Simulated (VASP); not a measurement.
Here is a VASP 6.6.1 calculation.

File INCAR:

```
SYSTEM = ZnSnP2
ALGO     = Normal         ! electronic algorithm
EDIFF    = 1E-6           ! SCF threshold, eV
ENCUT    = 500            ! plane-wave cutoff, eV
GGA      = PS             ! functional
GGA_COMPAT= .False.      
ISIF     = 2              ! what is computed and relaxed
ISMEAR   = 0              ! smearing method
LASPH    = .True.         ! aspherical terms in the spheres
LCHARG   = .False.        ! write CHGCAR
LREAL    = .False.        ! projectors in reciprocal space
LWAVE    = .False.        ! write WAVECAR
NBANDS   = 46             ! bands
NELM     = 120            ! most SCF steps
PREC     = Accurate       ! precision mode
SIGMA    = 0.02           ! smearing width, eV
```

The input KPOINTS:

```
k-points
0
Gamma
  8 8 8
  0 0 0
```

The input POSCAR:

```
ZnSnP2
1.0
   -2.8107132183      2.8107132183      5.6416737464
    2.8107132183     -2.8107132183      5.6416737464
    2.8107132183      2.8107132183     -5.6416737464
Zn Sn P
2 2 4
Direct
    0.7500000000      0.2500000000      0.5000000000
    0.0000000000      0.0000000000      0.0000000000
    0.2500000000      0.7500000000      0.5000000000
    0.5000000000      0.5000000000      0.0000000000
    0.3750000000      0.3505424910      0.4755424910
    0.6494575090      0.1250000000      0.0244575090
    0.1005424910      0.6250000000      0.9755424910
    0.8750000000      0.8994575090      0.5244575090
```

Potentials or basis: VASP PAW PBE potentials, release 64 (Zn, Sn_d, P).

Launch:

```sh
$ cat potpaw_PBE.64/Zn/POTCAR potpaw_PBE.64/Sn_d/POTCAR potpaw_PBE.64/P/POTCAR > POTCAR
$ mpirun -np 1 vasp_std > vasp.out
```

Task: Estimate the pressure.

Result: 0.1 GPa.

Task: Estimate the band gap on the k mesh.

Result: 0.81 eV.

Forces in eV/Å, atoms in the order of the input:
```
Zn   0.000  0.000  0.000
Zn   0.000  0.000  0.000
Sn   0.000  0.000  0.000
Sn   0.000  0.000  0.000
P    0.023  0.000  0.000
P    0.000 -0.023  0.000
P    0.000  0.023  0.000
P   -0.023  0.000  0.000
```

Caveat: the PAW data sets were made with another functional, which shifts forces and pressure a little; spin-orbit coupling is left out, which moves the levels of the heavy elements. A k mesh can miss the band edges.

Time and hardware: a run of the PBEsol single point behind this (8 atoms in its input) took 6.5 min (wall time) on one MPI rank of Intel Xeon 6975P-C (Granite Rapids). The host was shared, so the time is rough.
